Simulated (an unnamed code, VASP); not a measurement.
**Si5C in VASP and in the unnamed code**

INCAR

```
SYSTEM = Si5C
  PREC = Accurate
  ENCUT = 520
  EDIFF = 1E-7
  ISMEAR = 0
  SIGMA = 0.1
  LREAL = .False.
  LASPH = .True.
  NELM = 80
  ALGO = Normal
  ISIF = 2
  LWAVE = .False.
  LCHARG = .False.
  GGA = PE
  NBANDS = 21
```

KPOINTS

```
Automatic mesh
0
Gamma
  14 14 4
  0 0 0
```

Contents of POSCAR:

```
Si5C
1.0
    2.7568976129      0.0000000000      0.0000000000
    0.0000000000      2.7568976129      0.0000000000
    0.0000000000      0.0000000000      9.9818885455
Si C
5 1
Direct
    0.5000000000      0.5000000000      0.1179219006
    0.0000000000      0.0000000000      0.3153108489
    0.5000000000      0.5000000000      0.5000000000
    0.0000000000      0.0000000000      0.6846891511
    0.5000000000      0.5000000000      0.8820780994
    0.0000000000      0.0000000000      0.0000000000
```

Input for the unnamed code:

```yaml
crystal:
  lattice:
    - [2.7568976129, 0.0, 0.0]
    - [0.0, 2.7568976129, 0.0]
    - [0.0, 0.0, 9.9818885455]
  atoms:
    - { symbol: Si, position: [0.5, 0.5, 0.1179219006] }
    - { symbol: Si, position: [0.0, 0.0, 0.3153108489] }
    - { symbol: Si, position: [0.5, 0.5, 0.5] }
    - { symbol: Si, position: [0.0, 0.0, 0.6846891511] }
    - { symbol: Si, position: [0.5, 0.5, 0.8820780994] }
    - { symbol: C, position: [0.0, 0.0, 0.0] }
basis:
  ecutwfc: 420
kpoints:
  mp_grid: { grid: [14, 14, 4] }
  band_path:
    path:
      - [[0.0, 0.0, 0.0], [0.0, 0.5, 0.0], [0.5, 0.5, 0.0], [0.0, 0.0, 0.0], [0.0, 0.0, 0.5], [0.0, 0.5, 0.5], [0.5, 0.5, 0.5], [0.0, 0.0, 0.5]]
      - [[0.0, 0.5, 0.0], [0.0, 0.5, 0.5]]
      - [[0.5, 0.5, 0.0], [0.5, 0.5, 0.5]]
    npoints: 14
hamiltonian:
  xc: pbe
scf:
  occupations: { method: gaussian, width: 0.1 }
  n_extra_bands: 15
output:
  forces: true
  stress: true
  eigenvalues: true
  populations: true
  dos: { projected: true, de: 0.02, nscf_kmesh: { grid: [17, 17, 5] } }
  bader: true
```

Alike in both runs: task single point; functional PBE; k mesh 14 × 14 × 4; occupations gaussian, width 0.1 eV; no spin polarisation.

|  | VASP | unnamed code |
| --- | --- | --- |
| version | VASP 6.6.1 | unnamed code |
| potentials or method | VASP PAW PBE potentials, release 64 (Si, C) | scalar-relativistic, plane waves, PAW |
| plane-wave cutoff (eV) | 520 | 420 |
| valence electrons in the cell | 24 | 24 |

|  | VASP | unnamed code | unnamed code less VASP |
| --- | --- | --- | --- |
| gap on the k mesh at the Fermi level (eV) | none | none | - |
| pressure (GPa) | 0.0 | 0.0 | 0.00 |
| traceless stress, the component that is largest in VASP (GPa) | -0.06 | -0.04 | +0.020 |

A gap of «none» marks a metal or a gap that the smearing closes.

Run times:

- unnamed code: 158 s of wall time on 1 thread of an Intel Xeon at 2.5 GHz (Skylake/Cascade Lake), started by `dft run input.yaml --threads 1 --pin off --max-ram 2560MiB --backend cpu --events-out ev --progress --plain --runs-dir out`.

Each run was timed once on a host shared with other jobs, which can slow it. A run may also have computed things that aren't shown. The unnamed code was a development build.
